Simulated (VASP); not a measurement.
# Li (a cell with a defect) in VASP: a series of runs

Li (a cell with a defect) is run at these levels: PBEsol; tasks: molecular dynamics, single point.

Everything below comes from runs of VASP 6.6.1. Logs are shortened: lines on timing, memory, paths and dates and some standing lists are left out, and cuts for length are marked.

**1. The cell of the first run**

The cell holds a defect, 17 atoms: a = 6.980 Å, b = 6.980 Å, c = 6.980 Å, α = 90.00°, β = 90.00°, γ = 90.00°.

**2. Molecular dynamics, PBEsol**

Contents of INCAR:

```
ALGO = Normal ; ANDERSEN_PROB = 0.0
EDIFF = 1E-5 ; ENCUT = 520
GGA = PS ; IBRION = 0
ISIF = 2 ; ISMEAR = -1
ISYM = 0 ; LASPH = True
LCHARG = False ; LREAL = Auto
LWAVE = False ; MDALGO = 1
NELM = 100 ; NELMIN = 4
NSW = 40 ; POTIM = 1.0
PREC = Accurate ; RANDOM_SEED = 199241 0 0
SIGMA = 0.05 ; TEBEG = 2100.0
TEEND = 2100.0
```

Contents of KPOINTS:

```
k-points
0
Gamma
  3 3 3
```

Contents of POSCAR:

```
Li
1.0
    6.9800000000      0.0000000000      0.0000000000
    0.0000000000      6.9800000000      0.0000000000
    0.0000000000      0.0000000000      6.9800000000
Li
17
Direct
   -0.0031216400      0.0549710900      0.0066045400
    0.7530456100     -0.2711373300     -0.1838752000
    0.1280759600      0.3956792400     -0.1157045500
    0.1042299600     -0.0084843800      0.5556431000
    0.4230448100     -0.0899547200      0.0594142300
    0.5134825300      0.4387815500     -0.0667502000
    0.6731932300     -0.1495343000      0.4526781000
    0.5991217400      0.1216101700      0.2805986900
   -0.0922425000      0.2704706500      0.3107372400
    0.0960740200      0.7544665300      0.2356629600
    0.3769841300      0.1528889500      0.6868544100
    0.5918732700      0.4610498200      0.5244328500
    0.8039522200      0.5408307000      0.1643246800
    0.7852624500      0.1879650700      0.6189451000
    0.3662875000      0.6659285700      0.6665145600
    0.9640055600      0.5942955600      0.6269208200
    0.2407437500      0.3319766600      0.3420283300
```

Potentials or basis: VASP PAW PBE potentials, release 64 (Li_sv).

Run with:

```bash
> cat potpaw_PBE.64/Li_sv/POTCAR > POTCAR
> mpirun -np 1 vasp_std > vasp.out
```

OUTCAR:

```text
EDIFF = 1E-5
   ENCUT = 520
   GGA = PS
   IBRION = 0
   ISIF = 2
   ISMEAR = -1
   ISYM = 0
   LASPH = True
   LREAL = Auto
   NELM = 100
   NELMIN = 4
   NSW = 40
   POTIM = 1.0
   PREC = Accurate
   TEBEG = 2100.0

 ion  position               nearest neighbor table
   1  0.997  0.055  0.007-
   2  0.753  0.729  0.816-  16 2.19
   3  0.128  0.396  0.884-  16 2.54
   4  0.104  0.992  0.556-  11 2.39
   5  0.423  0.910  0.059-   8 2.46
   6  0.513  0.439  0.933-
   7  0.673  0.850  0.453-   8 2.30
   8  0.599  0.122  0.281-   7 2.30   9 2.40   5 2.46
   9  0.908  0.270  0.311-  13 2.27  17 2.37  14 2.39   8 2.40
  10  0.096  0.754  0.236-  13 2.57
  11  0.377  0.153  0.687-   4 2.39
  12  0.592  0.461  0.524-  15 2.35  14 2.43
  13  0.804  0.541  0.164-   9 2.27  10 2.57
  14  0.785  0.188  0.619-   9 2.39  12 2.43
  15  0.366  0.666  0.667-  12 2.35
  16  0.964  0.594  0.627-   2 2.19   3 2.54
  17  0.241  0.332  0.342-   9 2.37

IMPORTANT INFORMATION: All symmetrisations will be switched off!
NOSYMM: (Re-)initialisation of all symmetry stuff for point group C_1.

----------------------------------------------------------------------------------------

                                     Primitive cell

  volume of cell :     340.0684

  direct lattice vectors                    reciprocal lattice vectors
     6.980000000  0.000000000  0.000000000     0.143266476  0.000000000  0.000000000
     0.000000000  6.980000000  0.000000000     0.000000000  0.143266476  0.000000000
     0.000000000  0.000000000  6.980000000     0.000000000  0.000000000  0.143266476

  length of vectors
     6.980000000  6.980000000  6.980000000     0.143266476  0.143266476  0.143266476

  position of ions in fractional coordinates (direct lattice)
     0.996878360  0.054971090  0.006604540
     0.753045610  0.728862670  0.816124800
     0.128075960  0.395679240  0.884295450
     0.104229960  0.991515620  0.555643100
     0.423044810  0.910045280  0.059414230
     0.513482530  0.438781550  0.933249800
[... 9 lines left out ...]
     0.964005560  0.594295560  0.626920820
     0.240743750  0.331976660  0.342028330

  ion indices of the primitive-cell ions
   primitive index   ion index
                 1           1
                 2           2
                 3           3
                 4           4
                 5           5
                 6           6
[... 9 lines left out ...]
                16          16
                17          17

----------------------------------------------------------------------------------------

 KPOINTS: k-points

Automatic generation of k-mesh.
 Grid dimensions read from file:
 generate k-points for:    3    3    3

 Generating k-lattice:

  Cartesian coordinates                     Fractional coordinates (reciprocal lattice)
     0.047755492  0.000000000  0.000000000     0.333333333  0.000000000  0.000000000
     0.000000000  0.047755492  0.000000000     0.000000000  0.333333333  0.000000000
     0.000000000  0.000000000  0.047755492     0.000000000  0.000000000  0.333333333

  Length of vectors
     0.047755492  0.047755492  0.047755492

  Shift w.r.t. Gamma in fractional coordinates (k-lattice)
     0.000000000  0.000000000  0.000000000

 Subroutine IBZKPT returns following result:
 ===========================================

 Found     14 irreducible k-points:

 Following reciprocal coordinates:
            Coordinates               Weight
  0.000000  0.000000  0.000000      1.000000
  0.333333  0.000000  0.000000      2.000000
  0.000000  0.333333  0.000000      2.000000
  0.000000  0.000000  0.333333      2.000000
  0.333333  0.333333  0.000000      2.000000
  0.000000  0.333333  0.333333      2.000000
  0.333333  0.000000  0.333333      2.000000
 -0.333333  0.333333  0.000000      2.000000
 -0.333333  0.000000  0.333333      2.000000
  0.000000 -0.333333  0.333333      2.000000
  0.333333  0.333333  0.333333      2.000000
 -0.333333  0.333333  0.333333      2.000000
 -0.333333 -0.333333  0.333333      2.000000
  0.333333 -0.333333  0.333333      2.000000
   k-points           NKPTS =     14   k-points in BZ     NKDIM =     14   number of bands    NBANDS=     34
   number of dos      NEDOS =    301   number of ions     NIONS =     17
   total plane-waves  NPLWV = 157464
   dimension x,y,z NGX =    54 NGY =   54 NGZ =   54
   dimension x,y,z NGXF=   108 NGYF=  108 NGZF=  108
   ions per type =              17
   NGX,Y,Z   is equivalent  to a cutoff of  12.86, 12.86, 12.86 a.u.
   NGXF,Y,Z  is equivalent  to a cutoff of  25.72, 25.72, 25.72 a.u.
 SYSTEM =  unknown system
   PREC   = accura    normal or accurate (medium, high low for compatibility)
   ISTART =      0    job   : 0-new  1-cont  2-samecut
   ICHARG =      2    charge: 1-file 2-atom 10-const
   ISPIN  =      1    spin polarized calculation?
   LNONCOLLINEAR =      F non collinear calculations
   LSORBIT =      F    spin-orbit coupling
   LASPH  =      T    aspherical Exc in radial PAW
   ENCUT  =  520.0 eV  38.22 Ry    6.18 a.u.  12.98 12.98 12.98*2*pi/ulx,y,z
   NELM   =    100;   NELMIN=  4; NELMDL= -5     # of ELM steps
   EDIFF  = 0.1E-04   stopping-criterion for ELM
   LREAL  =      T    real-space projection
   EDIFFG = 0.1E-03   stopping-criterion for IOM
   NSW    =     40    number of steps for IOM
   IBRION =      0    ionic relax: 0-MD 1-quasi-New 2-CG
   NFREE  =      0    steps in history (QN), initial steepest desc. (CG)
   ISIF   =      2    stress and relaxation
   ISYM   =      0    0-nonsym 1-usesym 2-fastsym
   POTIM  = 1.0000    time-step for ionic-motion
   TEBEG  = 2100.0;   TEEND  =2100.0 temperature during run
   PSTRESS=    0.0 pullay stress
   NELECT =      51.0000    total number of electrons
   NUPDOWN=      -1.0000    fix difference up-down
   EMIN   =  10.00;   EMAX   =-10.00  energy-range for DOS
   EFERMI =   0.00;   METHOD = LEGACY
   ISMEAR =    -1;   SIGMA  =   0.05  broadening in eV -4-tet -1-fermi 0-gaus
   EFERMI_NEDOS =   21; number of points for ismear=-14 and -15
   IALGO  =     38    algorithm
   IMIX   =      4    mixing-type and parameters
     AMIX     =   0.40;   BMIX     =  1.00
     AMIX_MAG =   1.60;   BMIX_MAG =  1.00
  volume/ion in A,a.u.               =      20.00       134.99
  Fermi-wavevector in a.u.,A,eV,Ry     =   0.869780  1.643646 10.293044  0.756517
  Thomas-Fermi vector in A             =   1.988651
   LORBIT       =      0    0 simple, 1 ext, 2 COOP (PROOUT), +10 PAW based schemes
   GGA     = PS    functional components
   LHFCALC =     F    Hartree Fock is set to
   AEXX    =    0.0000 exact exchange contribution
   IVDW    =     0    specifies the selected vdW correction
   LEPSILON=     F    determine dielectric tensor
   LRPA    =     F    only Hartree local field effects (RPA)
 molecular dynamics for ions
 non-spin polarized calculation
  energy-cutoff  :      520.00
  volume of cell :      340.07
 maximum number of plane-waves:      9180
 NGX is ok and might be reduce to    54
   NGX = 25   NGY = 25   NGZ = 25

--------------------------------------- Ionic step        1  -------------------------------------------

 number of electron      50.9999999 magnetization

 Free energy of the ion-electron system (eV)
  ---------------------------------------------------
  ext. energy  EPLUGINS =         0.00000000
  ---------------------------------------------------
  free energy    TOTEN  =       -30.10371516 eV

  energy without entropy =      -30.06945765  energy(sigma->0) =      -30.08658641

------------------------ aborting loop because EDIFF is reached ----------------------------------------

  FORCE on cell =-STRESS in cart. coord.  units (eV):
  Direction    XX          YY          ZZ          XY          YZ          ZX
  --------------------------------------------------------------------------------------
  -------------------------------------------------------------------------------------
  Total        4.2813727      3.4513940      1.2837925      0.7813388     -1.9661272      1.8673103
  in kB       20.1709963     16.2606855      6.0483810      3.6811514     -9.2630910      8.7975308
  external PRESSURE =      14.1600209 kB  Pullay stress =       0.0000000 kB

 VOLUME and BASIS-vectors are now :
 -----------------------------------------------------------------------------
  energy-cutoff  :      520.00
  volume of cell :      340.07
      direct lattice vectors                 reciprocal lattice vectors
     6.980000000  0.000000000  0.000000000     0.143266476  0.000000000  0.000000000
     0.000000000  6.980000000  0.000000000     0.000000000  0.143266476  0.000000000
     0.000000000  0.000000000  6.980000000     0.000000000  0.000000000  0.143266476
[... 149 lines left out ...]
  energy  without entropy=      -30.0667158380  energy(sigma->0) =      -30.08320237

  ENERGY OF THE ELECTRON-ION-THERMOSTAT SYSTEM (eV)
  ---------------------------------------------------
% ion-electron   TOTEN  =       -30.099689  see above
  kinetic energy EKIN   =         4.339197
  kin. lattice  EKIN_LAT=         0.000000  (temperature 2098.08 K)
  nose potential ES     =         0.000000
  nose kinetic   EPS    =         0.000000
  ---------------------------------------------------
  total energy   ETOTAL =       -25.760492 eV

[... ionic steps 4 to 37 ...]

--------------------------------------- Ionic step       38  -------------------------------------------

 number of electron      51.0000003 magnetization

------------------------ aborting loop because EDIFF is reached ----------------------------------------

  FORCE on cell =-STRESS in cart. coord.  units (eV):
  Direction    XX          YY          ZZ          XY          YZ          ZX
  --------------------------------------------------------------------------------------
  -------------------------------------------------------------------------------------
  Total        5.3131627      1.7813082      3.5906768     -1.1899045     -0.2888779     -1.9577026
  in kB       25.0321084      8.3923462     16.9168940     -5.6060428     -1.3610017     -9.2233997
  external PRESSURE =      16.7804495 kB  Pullay stress =       0.0000000 kB

 VOLUME and BASIS-vectors are now :
 -----------------------------------------------------------------------------
  energy-cutoff  :      520.00
  volume of cell :      340.07
      direct lattice vectors                 reciprocal lattice vectors
     6.980000000  0.000000000  0.000000000     0.143266476  0.000000000  0.000000000
     0.000000000  6.980000000  0.000000000     0.000000000  0.143266476  0.000000000
     0.000000000  0.000000000  6.980000000     0.000000000  0.000000000  0.143266476
[... 90 lines left out ...]
  ENERGY OF THE ELECTRON-ION-THERMOSTAT SYSTEM (eV)
  ---------------------------------------------------
% ion-electron   TOTEN  =       -29.050756  see above
  kinetic energy EKIN   =         3.293554
  kin. lattice  EKIN_LAT=         0.000000  (temperature 1592.49 K)
  nose potential ES     =         0.000000
  nose kinetic   EPS    =         0.000000
  ---------------------------------------------------
  total energy   ETOTAL =       -25.757202 eV

--------------------------------------- Ionic step       40  -------------------------------------------

 number of electron      50.9999992 magnetization

 Free energy of the ion-electron system (eV)
  ---------------------------------------------------
  ext. energy  EPLUGINS =         0.00000000
  ---------------------------------------------------
  free energy    TOTEN  =       -29.04974411 eV

  energy without entropy =      -29.00796875  energy(sigma->0) =      -29.02885643

 E-fermi :   0.6496     XC(G=0):  -7.0178

 val. band max:        0.5641642701   @ k =   0.0000   0.0000   0.3333
 cond. band min:       0.6553313228   @ k =   0.0000   0.3333   0.3333
 fundamental gap:      0.0911670527
 Fermi energy:         0.6496305099

 k-point     1 :       0.0000    0.0000    0.0000
  band No.  band energies     occupation
      1     -45.9520      2.00000
      2     -45.8061      2.00000
      3     -45.7770      2.00000
      4     -45.7555      2.00000
      5     -45.7345      2.00000
      6     -45.6849      2.00000
[... 551 lines left out ...]
  FREE ENERGIE OF THE ION-ELECTRON SYSTEM (eV)
  ---------------------------------------------------
  free  energy   TOTEN  =       -29.0497441136 eV

  energy  without entropy=      -29.0079687474  energy(sigma->0) =      -29.02885643

  ENERGY OF THE ELECTRON-ION-THERMOSTAT SYSTEM (eV)
  ---------------------------------------------------
% ion-electron   TOTEN  =       -29.049744  see above
  kinetic energy EKIN   =         3.292582
  kin. lattice  EKIN_LAT=         0.000000  (temperature 1592.02 K)
  nose potential ES     =         0.000000
  nose kinetic   EPS    =         0.000000
  ---------------------------------------------------
  total energy   ETOTAL =       -25.757162 eV
```

Wall time 59 min (1 thread of AMD EPYC 9R45 (Zen 5), shared host); peak memory 0.56 GiB.

Caveat: the cutoff is under 1.25 times the usual one of these potentials, so pressure, stress and relaxed cells hold a basis-set (Pulay) error; the PAW data sets were made with another functional, which shifts forces and pressure a little.

[end of part 1 of 2]
